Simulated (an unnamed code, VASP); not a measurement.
# CdSe: VASP beside the unnamed code

```
Cd Se
1.0
     0.00000    3.09841    3.09841
     3.09841    0.00000    3.09841
     3.09841    3.09841    0.00000
Cd Se
1 1
Cartesian
  0.0000 0.0000 0.0000
  1.5492 1.5492 1.5492
```

Alike in both runs: functional PBE; k mesh 10 × 10 × 10; occupations gaussian, width 0.02 eV; no spin polarisation.

The unnamed code relaxed the structure, and its values are those at the end. VASP's run is a single point on that final structure, the one shown.

|  | VASP | unnamed code |
| --- | --- | --- |
| version | VASP 6.6.1 | unnamed code |
| potentials or method | VASP PAW PBE potentials, release 64 (Cd, Se) | scalar-relativistic, plane waves, PAW |
| plane-wave cutoff (eV) | 500 | 420 |
| valence electrons in the cell | 18 | 36 |

|  | VASP | unnamed code | unnamed code less VASP |
| --- | --- | --- | --- |
| gap on the k mesh at the Fermi level (eV) | 0.49 | 0.49 | +0.001 |
| least direct gap on the mesh (eV) | 0.49 | 0.49 | +0.001 |
| pressure (GPa) | 0.2 | 0.0 | -0.24 |

VASP's potentials hold 18 valence electrons a cell and the unnamed code's 36, so a difference there can come from the potentials and not from the codes.

Cost of the runs:

- unnamed code: 13 s of wall time on 4 threads of an Intel Xeon at 2.7 GHz, started by `dft run input.yaml --threads 4 --pin off --max-ram 10240MiB --backend cpu --events-out ev --progress --plain --runs-dir out`.

Each time is that of a single run on a shared host, so it is rough. The unnamed code's time covers its whole relaxation, of 4 steps. The unnamed code was a development build.
